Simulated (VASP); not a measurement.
# InSb (F-43m) in VASP: notebook, part 2 of 2

VASP 6.6.1. Earlier steps stand in the parts before.

### Step 3. Relaxation of cell and atoms, r2SCAN

This run uses another cell than the first one, of 33.98 Å³/atom.

Input file POSCAR:

```
InSb
1.0
    0.0000000000      3.2391000000      3.2391000000
    3.2391000000      0.0000000000      3.2391000000
    3.2391000000      3.2391000000      0.0000000000
In Sb
1 1
Direct
    0.0000000000      0.0000000000      0.0000000000
    0.7500000000      0.7500000000      0.7500000000
```

Input file INCAR.step1:

```
SYSTEM = InSb
PREC = Accurate
ENCUT = 550
ISMEAR = -5
SIGMA = 0.1
LREAL = .FALSE.
LASPH = .TRUE.
NELM = 120
GGA = PE
ALGO = Normal
EDIFF = 1E-5
LWAVE = .TRUE.
LCHARG = .FALSE.
GGA_COMPAT = .FALSE.
IBRION = 2
ISIF = 3
EDIFFG = -0.005
NELMIN = 4
NSW = 100
```

Input file INCAR.step2:

```
SYSTEM = InSb
PREC = Accurate
ENCUT = 550
EDIFF = 1E-7
ISMEAR = -5
SIGMA = 0.1
LREAL = .FALSE.
LASPH = .TRUE.
NELM = 120
ALGO = Normal
ISIF = 3
LWAVE = .FALSE.
LCHARG = .FALSE.
METAGGA = R2SCAN
LMIXTAU = .TRUE.
IBRION = 2
NSW = 100
EDIFFG = -0.002
ISTART = 1
GGA_COMPAT = .FALSE.
NELMIN = 4
```

Input file KPOINTS:

```
Automatic mesh
0
G
  12 12 12
  0 0 0
```

Potentials or basis: VASP PAW PBE potentials, release 64 (In_d, Sb).

Command:

```console
cat potpaw_PBE.64/In_d/POTCAR potpaw_PBE.64/Sb/POTCAR > POTCAR
cp INCAR.step1 INCAR
mpirun -np 1 vasp_std > vasp.out
cp INCAR.step2 INCAR
mpirun -np 1 vasp_std > vasp.out
```

OUTCAR:

```text
SYSTEM = InSb
   PREC = Accurate
   ENCUT = 550
   EDIFF = 1E-7
   ISMEAR = -5
   LREAL = .FALSE.
   LASPH = .TRUE.
   NELM = 120
   ISIF = 3
   METAGGA = R2SCAN
   IBRION = 2
   NSW = 100
   EDIFFG = -0.002
   ISTART = 1
   NELMIN = 4

 ion  position               nearest neighbor table
   1  0.000  0.000  0.000-   2 2.81   2 2.81   2 2.81   2 2.81
   2  0.750  0.750  0.750-   1 2.81   1 2.81   1 2.81   1 2.81

  LATTYP: Found a face centered cubic cell.
 ALAT       =     6.4782000000

  Lattice vectors:

 A1 = (   0.0000000000,   3.2391000000,   3.2391000000)
 A2 = (   3.2391000000,   0.0000000000,   3.2391000000)
 A3 = (   3.2391000000,   3.2391000000,   0.0000000000)

Analysis of symmetry for initial positions (statically):
=====================================================================
 Subroutine PRICEL returns:
[... 191 lines left out ...]
      7       4.9261      2.00000
      8       4.9261      2.00000
      9       4.9261      2.00000
     10       5.1674      0.00000
     11       8.1423      0.00000
     12       8.1423      0.00000
     13       8.1423      0.00000
[... 439 lines left out ...]
--------------------------------------- Ionic step        3  -------------------------------------------

 number of electron      17.9999999 magnetization

 Free energy of the ion-electron system (eV)
  ---------------------------------------------------
  ext. energy  EPLUGINS =         0.00000000
  ---------------------------------------------------
  free energy    TOTEN  =       -48.76831521 eV

  energy without entropy =      -48.76831521  energy(sigma->0) =      -48.76831521

 E-fermi :   4.5643     XC(G=0):  -9.0851

 val. band max:        4.5513693065   @ k =   0.0000   0.0000   0.0000
 cond. band min:       4.5741656128   @ k =   0.0000   0.0000   0.0000
 fundamental gap:      0.0227963063
 Fermi energy:         4.5642876179

 k-point     1 :       0.0000    0.0000    0.0000
  band No.  band energies     occupation
      1     -10.4723      2.00000
      2     -10.4723      2.00000
      3     -10.4723      2.00000
      4     -10.3809      2.00000
      5     -10.3809      2.00000
      6      -6.3425      2.00000
      7       4.5514      2.00000
      8       4.5514      2.00000
      9       4.5514      2.00000
     10       4.5742      0.00000
     11       7.7733      0.00000
     12       7.7733      0.00000
     13       7.7733      0.00000
[... 397 lines left out ...]
  FREE ENERGIE OF THE ION-ELECTRON SYSTEM (eV)
  ---------------------------------------------------
  free  energy   TOTEN  =       -48.7683152113 eV

  energy  without entropy=      -48.7683152113  energy(sigma->0) =      -48.76831521

 reached required accuracy - stopping structural energy minimisation
```

OUTCAR.step1:

```text
SYSTEM = InSb
   PREC = Accurate
   ENCUT = 550
   ISMEAR = -5
   LREAL = .FALSE.
   LASPH = .TRUE.
   NELM = 120
   GGA = PE
   EDIFF = 1E-5
   IBRION = 2
   ISIF = 3
   EDIFFG = -0.005
   NELMIN = 4
[... 677 lines left out ...]
      2     -10.0840      2.00000
      3     -10.0840      2.00000
      4     -10.0170      2.00000
      5     -10.0170      2.00000
      6      -5.9031      2.00000
      7       3.8022      2.00000
      8       4.3877      2.00000
      9       4.3877      2.00000
     10       4.3877      0.00001
     11       7.3531      0.00000
     12       7.3531      0.00000
     13       7.3531      0.00000
[... 397 lines left out ...]
  FREE ENERGIE OF THE ION-ELECTRON SYSTEM (eV)
  ---------------------------------------------------
  free  energy   TOTEN  =        -6.9521311603 eV

  energy  without entropy=       -6.9521311603  energy(sigma->0) =       -6.95213116

 reached required accuracy - stopping structural energy minimisation
```

Wall time 39 min (1 thread of AMD EPYC 9755, shared host); peak memory 0.26 GiB.

What came out:

| Item | Value |
| --- | --- |
| Free energy | -48.7683 eV |
| Relaxed volume | 35.22 Å³/atom |
| Relaxed cell | a = 4.636 Å, b = 4.636 Å, c = 4.636 Å, α = 60.00°, β = 60.00°, γ = 60.00° |
| Space group after relaxing (to 0.1 Å) | F-43m (No. 216) |
| Energy gained by relaxing | 6.3 meV/atom |
| Ionic steps | 3 |
| Pressure after relaxing | 0.0 GPa |
| Band gap on the k mesh | 0.02 eV |

Step by step:
| step | energy change (eV) | largest force (eV/Å) | pressure (GPa) | volume (Å³) |
| --- | --- | --- | --- | --- |
| 1 | 0.0000 | 0.0000 | 1.71 | 67.97 |
| 2 | -0.0102 | 0.0000 | -0.67 | 71.59 |
| 3 | -0.0126 | 0.0000 | 0.00 | 70.44 |

Final structure:
```xyz
2
Lattice="0.0000 3.2778 3.2778 3.2778 0.0000 3.2778 3.2778 3.2778 0.0000" Properties=species:S:1:pos:R:3 pbc="T T T"
In    0.0000    0.0000    0.0000
Sb    4.9168    4.9168    4.9168
```

Caveat: semilocal functionals underestimate gaps, and a narrow one can read as zero; the PAW data sets were made with another functional, which shifts forces and pressure a little; spin-orbit coupling is left out, which moves the levels of the heavy elements. Zero-point motion and thermal expansion aren't in these numbers.

### Step 4. Against experiment

Step 2. A measured gap of InSb is 0.24 eV (quoted in “Electronic Structure and Epitaxy of CdTe Shells on InSb Nanowires”, 2021, arxiv:2111.05126); the calculated 0.02 eV misses it by -0.22 eV. Spin-orbit coupling on In, Sb is left out. The value is that of r2SCAN, without temperature or zero-point motion.
